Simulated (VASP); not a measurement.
# P (Im-3m) in VASP: notebook, part 2 of 2

VASP 6.6.1. The steps go on from the part before.

**4. Single point, PBEsol (13.69 Å³/atom)**

This run uses another cell than the first one, of 13.69 Å³/atom.

INCAR reads:

```
PREC = Accurate
ENCUT = 500
EDIFF = 1E-6
ISMEAR = -1
SIGMA = 0.03
LREAL = F
LASPH = T
NELM = 120
ALGO = Normal
ISIF = 2
LWAVE = F
LCHARG = T
GGA = PS
LELF = T
LVHAR = T
NBANDS = 8
GGA_COMPAT = F
```

KPOINTS reads:

```
regular mesh
0
Gamma
  16 16 16
```

POSCAR reads:

```
P
1.0
   -1.5069490190      1.5069490190      1.5069490190
    1.5069490190     -1.5069490190      1.5069490190
    1.5069490190      1.5069490190     -1.5069490190
P
1
Direct
    0.0000000000      0.0000000000      0.0000000000
```

Potentials or basis: VASP PAW PBE potentials, release 64 (P).

Command:

```
cat potpaw_PBE.64/P/POTCAR > POTCAR
mpirun -np 1 vasp_std > vasp.out
```

OUTCAR:

```text
PREC = Accurate
   ENCUT = 500
   EDIFF = 1E-6
   ISMEAR = -1
   LREAL = F
   LASPH = T
   NELM = 120
   ISIF = 2
   GGA = PS

 ion  position               nearest neighbor table
   1  0.000  0.000  0.000-

  LATTYP: Found a body centered cubic cell.
 ALAT       =     3.0138980380

  Lattice vectors:

 A1 = (  -1.5069490190,   1.5069490190,   1.5069490190)
 A2 = (   1.5069490190,  -1.5069490190,   1.5069490190)
 A3 = (   1.5069490190,   1.5069490190,  -1.5069490190)

Analysis of symmetry for initial positions (statically):
=====================================================================
 Subroutine PRICEL returns:
 Original cell was already a primitive cell.

 Routine SETGRP: Setting up the symmetry group for a
 body centered cubic supercell.

 Subroutine GETGRP returns: Found 48 space group operations
 (whereof 48 operations were pure point group operations)
 out of a pool of 48 trial point group operations.

The static configuration has the point symmetry O_h .

Analysis of symmetry for dynamics (positions and initial velocities):
=====================================================================
 Subroutine PRICEL returns:
 Original cell was already a primitive cell.

 Routine SETGRP: Setting up the symmetry group for a
 body centered cubic supercell.

 Subroutine GETGRP returns: Found 48 space group operations
 (whereof 48 operations were pure point group operations)
 out of a pool of 48 trial point group operations.

The dynamic configuration has the point symmetry O_h .

 Subroutine INISYM returns: Found 48 space group operations
 (whereof 48 operations are pure point group operations),
 and found     1 'primitive' translations

----------------------------------------------------------------------------------------

                                     Primitive cell

  volume of cell :      13.6885

  direct lattice vectors                    reciprocal lattice vectors
    -1.506949019  1.506949019  1.506949019     0.000000000  0.331796228  0.331796228
     1.506949019 -1.506949019  1.506949019     0.331796228  0.000000000  0.331796228
     1.506949019  1.506949019 -1.506949019     0.331796228  0.331796228  0.000000000

  length of vectors
     2.610112265  2.610112265  2.610112265     0.469230725  0.469230725  0.469230725

  position of ions in fractional coordinates (direct lattice)
     0.000000000  0.000000000  0.000000000

  ion indices of the primitive-cell ions
   primitive index   ion index
                 1           1

----------------------------------------------------------------------------------------

 KPOINTS: regular mesh

Automatic generation of k-mesh.
 Grid dimensions read from file:
 generate k-points for:   16   16   16

 Generating k-lattice:

  Cartesian coordinates                     Fractional coordinates (reciprocal lattice)
     0.000000000  0.020737264  0.020737264     0.062500000  0.000000000  0.000000000
     0.020737264  0.000000000  0.020737264     0.000000000  0.062500000  0.000000000
     0.020737264  0.020737264  0.000000000     0.000000000  0.000000000  0.062500000

  Length of vectors
     0.029326920  0.029326920  0.029326920

  Shift w.r.t. Gamma in fractional coordinates (k-lattice)
     0.000000000  0.000000000  0.000000000

 Subroutine IBZKPT returns following result:
 ===========================================

 Found    145 irreducible k-points:

 Following reciprocal coordinates:
            Coordinates               Weight
  0.000000  0.000000  0.000000      1.000000
  0.062500  0.000000  0.000000     12.000000
  0.125000  0.000000  0.000000     12.000000
  0.187500  0.000000  0.000000     12.000000
  0.250000  0.000000  0.000000     12.000000
  0.312500  0.000000  0.000000     12.000000
[... 16 lines left out ...]
  0.187500  0.187500  0.000000     24.000000
  0.250000  0.187500  0.000000     48.000000
 [... further k-points ...]
   k-points           NKPTS =    145   k-points in BZ     NKDIM =    145   number of bands    NBANDS=      8
   number of dos      NEDOS =    301   number of ions     NIONS =      1
   total plane-waves  NPLWV =   8000
   dimension x,y,z NGX =    20 NGY =   20 NGZ =   20
   dimension x,y,z NGXF=    40 NGYF=   40 NGZF=   40
   ions per type =               1
   NGX,Y,Z   is equivalent  to a cutoff of  12.74, 12.74, 12.74 a.u.
   NGXF,Y,Z  is equivalent  to a cutoff of  25.48, 25.48, 25.48 a.u.
 SYSTEM =  unknown system
   PREC   = accura    normal or accurate (medium, high low for compatibility)
   ISTART =      0    job   : 0-new  1-cont  2-samecut
   ICHARG =      2    charge: 1-file 2-atom 10-const
   ISPIN  =      1    spin polarized calculation?
   LNONCOLLINEAR =      F non collinear calculations
   LSORBIT =      F    spin-orbit coupling
   LASPH  =      T    aspherical Exc in radial PAW
   ENCUT  =  500.0 eV  36.75 Ry    6.06 a.u.   4.76  4.76  4.76*2*pi/ulx,y,z
   NELM   =    120;   NELMIN=  2; NELMDL= -5     # of ELM steps
   EDIFF  = 0.1E-05   stopping-criterion for ELM
   LREAL  =      F    real-space projection
   EDIFFG = 0.1E-04   stopping-criterion for IOM
   NSW    =      0    number of steps for IOM
   IBRION =     -1    ionic relax: 0-MD 1-quasi-New 2-CG
   NFREE  =      0    steps in history (QN), initial steepest desc. (CG)
   ISIF   =      2    stress and relaxation
   ISYM   =      2    0-nonsym 1-usesym 2-fastsym
   POTIM  = 0.5000    time-step for ionic-motion
   TEBEG  =    0.0;   TEEND  =   0.0 temperature during run
   PSTRESS=    0.0 pullay stress
   NELECT =       5.0000    total number of electrons
   NUPDOWN=      -1.0000    fix difference up-down
   EMIN   =  10.00;   EMAX   =-10.00  energy-range for DOS
   EFERMI =   0.00;   METHOD = LEGACY
   ISMEAR =    -1;   SIGMA  =   0.03  broadening in eV -4-tet -1-fermi 0-gaus
   EFERMI_NEDOS =   21; number of points for ismear=-14 and -15
   IALGO  =     38    algorithm
   IMIX   =      4    mixing-type and parameters
     AMIX     =   0.40;   BMIX     =  1.00
     AMIX_MAG =   1.60;   BMIX_MAG =  1.00
  volume/ion in A,a.u.               =      13.69        92.37
  Fermi-wavevector in a.u.,A,eV,Ry     =   1.170253  2.211457 18.633058  1.369491
  Thomas-Fermi vector in A             =   2.306714
   LORBIT       =      0    0 simple, 1 ext, 2 COOP (PROOUT), +10 PAW based schemes
   GGA     = PS    functional components
   LHFCALC =     F    Hartree Fock is set to
   AEXX    =    0.0000 exact exchange contribution
   IVDW    =     0    specifies the selected vdW correction
   LEPSILON=     F    determine dielectric tensor
   LRPA    =     F    only Hartree local field effects (RPA)
 non-spin polarized calculation
  energy-cutoff  :      500.00
  volume of cell :       13.69
 maximum number of plane-waves:       370
   NGX =  9   NGY =  9   NGZ =  9

 number of electron       5.0000000 magnetization

 Free energy of the ion-electron system (eV)
  ---------------------------------------------------
  ext. energy  EPLUGINS =         0.00000000
  ---------------------------------------------------
  free energy    TOTEN  =        -5.21648055 eV

  energy without entropy =       -5.21434949  energy(sigma->0) =       -5.21541502

 E-fermi :  10.5357     XC(G=0): -11.8057

 val. band max:       10.5178870721   @ k =   0.1875   0.1250   0.0000
 cond. band min:      10.5705015476   @ k =   0.1875   0.1875   0.1250
 fundamental gap:      0.0526144754
 Fermi energy:        10.5356572483

 k-point     1 :       0.0000    0.0000    0.0000
  band No.  band energies     occupation
      1      -6.3466      2.00000
      2      18.0973      0.00000
      3      18.0973      0.00000
      4      18.0973      0.00000
      5      22.6691      0.00000
      6      22.6691      0.00000
      7      22.6691      0.00000
      8      26.6701      0.00000
[... 243 lines left out ...]
 k-point    24 :       0.2500    0.1875    0.0000
  band No.  band energies     occupation
      1      -1.9395      2.00000
      2       7.3269      2.00000
      3       9.6275      2.00000
      4      14.5499      0.00000
      5      20.7292      0.00000
      6      22.8486      0.00000
      7      26.8393      0.00000
      8      28.9776      0.00000

 [... further k-points ...]

------------------------ aborting loop because EDIFF is reached ----------------------------------------

  FORCE on cell =-STRESS in cart. coord.  units (eV):
  Direction    XX          YY          ZZ          XY          YZ          ZX
  --------------------------------------------------------------------------------------
  -------------------------------------------------------------------------------------
  Total        0.0178863      0.0178863      0.0178863      0.0000000      0.0000000     -0.0000000
  in kB        2.0935118      2.0935118      2.0935118      0.0000000      0.0000000     -0.0000000
  external PRESSURE =       2.0935118 kB  Pullay stress =       0.0000000 kB

 VOLUME and BASIS-vectors are now :
 -----------------------------------------------------------------------------
  energy-cutoff  :      500.00
  volume of cell :       13.69
      direct lattice vectors                 reciprocal lattice vectors
    -1.506949019  1.506949019  1.506949019     0.000000000  0.331796228  0.331796228
     1.506949019 -1.506949019  1.506949019     0.331796228  0.000000000  0.331796228
     1.506949019  1.506949019 -1.506949019     0.331796228  0.331796228  0.000000000

 POSITION                                       TOTAL-FORCE (eV/Angst)
 -----------------------------------------------------------------------------------
      0.00000      0.00000      0.00000        -0.000000      0.000000      0.000000
 -----------------------------------------------------------------------------------
    total drift:                                0.000000      0.000000     -0.000000

  FREE ENERGIE OF THE ION-ELECTRON SYSTEM (eV)
  ---------------------------------------------------
  free  energy   TOTEN  =        -5.2164805472 eV

  energy  without entropy=       -5.2143494907  energy(sigma->0) =       -5.21541502
```

stdout:

```text
POSCAR found type information on POSCAR P
 POSCAR found :  1 types and       1 ions
 scaLAPACK will be used
 -----------------------------------------------------------------------------
|                                                                             |
|                                                                             |
|     You enforced a specific xc type in the INCAR file but a different       |
|     I HOPE YOU KNOW WHAT YOU ARE DOING!                                     |
|                                                                             |
 -----------------------------------------------------------------------------

 LDA part: xc-table for (Slater+PW92), standard interpolation
 POSCAR, INCAR and KPOINTS ok, starting setup
 FFT: planning ... GRIDC
 FFT: planning ... GRID_SOFT
 FFT: planning ... GRID
 WAVECAR not read
 entering main loop
```

Run time: 11 s. Hardware: 1 thread of Intel Xeon 8481C, shared host; peak memory 0.13 GiB.

Results:

```yaml
Free_energy: -5.2165 eV
Pressure: 0.2 GPa
Band_gap_on_the_k_mesh: zero (an odd number of electrons rules out a gap without spin polarisation)
```

Levels at points of the mesh, in eV from the Fermi level:
| k point | band 1 | band 2 | band 3 | band 4 | band 5 | band 6 | band 7 |
| --- | --- | --- | --- | --- | --- | --- | --- |
| (0.00, 0.00, 0.00) | -16.88 | 7.56 | 7.56 | 7.56 | 12.13 | 12.13 | 12.13 |
| (0.50, 0.00, 0.00) | -10.10 | -8.23 | 2.59 | 5.48 | 7.31 | 8.35 | 19.83 |
| (0.50, 0.50, 0.50) | -3.87 | -2.72 | -2.72 | -2.72 | 2.14 | 2.14 | 24.14 |

Caveat: the PAW data sets were made with another functional, which shifts forces and pressure a little; an odd number of electrons without spin polarisation forces a metal; a magnetic or distorted state may lie lower.

**5. The runs side by side**

| level | potentials or basis | cell | cutoff (eV) | gap on the mesh (eV) | pressure (GPa) |
| --- | --- | --- | --- | --- | --- |
| r2SCAN | VASP PAW PBE potentials, release 64 (P) | a = 2.646 Å, angles 109.5°, 1 atom | 550 | none | 0.3 |
| LDA | VASP PAW LDA potentials, release 64 (P) | a = 2.646 Å, angles 109.5°, 1 atom | 500 | none | -4.8 |
| PBEsol | VASP PAW PBE potentials, release 64 (P) | a = 2.610 Å, angles 109.5°, 1 atom | 500 | none | 0.2 |

Alike in all rows: task single point; no spin polarisation; k mesh 16 × 16 × 16; smearing fermi-dirac 0.03 eV.

Caveats: an odd number of electrons without spin polarisation forces a metal; a magnetic or distorted state may lie lower; the PAW data sets were made with another functional, which shifts forces and pressure a little (at least some runs); the cell stands under tension (at least some runs).

Total energies depend on the potentials used, so only differences within one code and one set of settings carry meaning.

The gap in the log of VASP goes by the Fermi energy; the results here count the filled bands.